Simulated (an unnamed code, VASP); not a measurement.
Bi2TeSe2: VASP beside the unnamed code

```
Bi Te Se
1.0
     2.09150    1.20753    9.42096
    -2.09150    1.20753    9.42096
     0.00000   -2.41506    9.42096
Bi Te Se
2 1 2
Direct
  0.39806 0.39806 0.39806
  0.60194 0.60194 0.60194
  0.00000 0.00000 0.00000
  0.21160 0.21160 0.21160
  0.78840 0.78840 0.78840
```

Change from the starting cell: strain +0.000 along x and y, -0.030 along z, atoms carried along.

Alike in both runs: task single point; functional r2SCAN; k mesh 6 × 6 × 6; occupations gaussian, width 0.05 eV; no spin polarisation.

|  | VASP | unnamed code |
| --- | --- | --- |
| version | VASP 6.6.1 | unnamed code |
| potentials or method | VASP PAW PBE potentials, release 64 (Bi_d, Te, Se) | scalar-relativistic, plane waves, PAW |
| plane-wave cutoff (eV) | 520 | 500 |
| valence electrons in the cell | 48 | 78 |

|  | VASP | unnamed code | unnamed code less VASP |
| --- | --- | --- | --- |
| gap on the k mesh at the Fermi level (eV) | 0.64 | 0.64 | -0.002 |
| least direct gap on the mesh (eV) | 0.64 | 0.64 | -0.002 |
| pressure (GPa) | 6.3 | 6.2 | -0.04 |
| traceless stress, the component that is largest in VASP (GPa) | 1.09 | 1.09 | +0.003 |
| rms of the force components (eV/Å) | 0.768 | 0.769 | +0.0014 |

VASP's potentials were made for PBE, not for r2SCAN. Atom by atom the forces differ by 0.005 eV/Å (rms over components). VASP's potentials hold 48 valence electrons a cell and the unnamed code's 78, so a difference there can come from the potentials and not from the codes.

Neither program's run includes spin-orbit coupling.

Run times:

|  | VASP | unnamed code |
| --- | --- | --- |
| wall time | not given | 31 s |
| run on | 1 core | 1 thread |
| processor | Intel Xeon 6975P-C (Granite Rapids) | Arm Neoverse V1 |
| launch command | `mpirun -np 1 vasp_std > vasp.out` | `dft run input.yaml --threads 1 --pin off --max-ram 2560MiB --backend cpu --events-out ev --progress --plain --runs-dir out` |

Each run was timed once on a host shared with other jobs, which can slow it. A time includes anything else that the run computed. The unnamed code was a development build. These times show the scale of the cost.
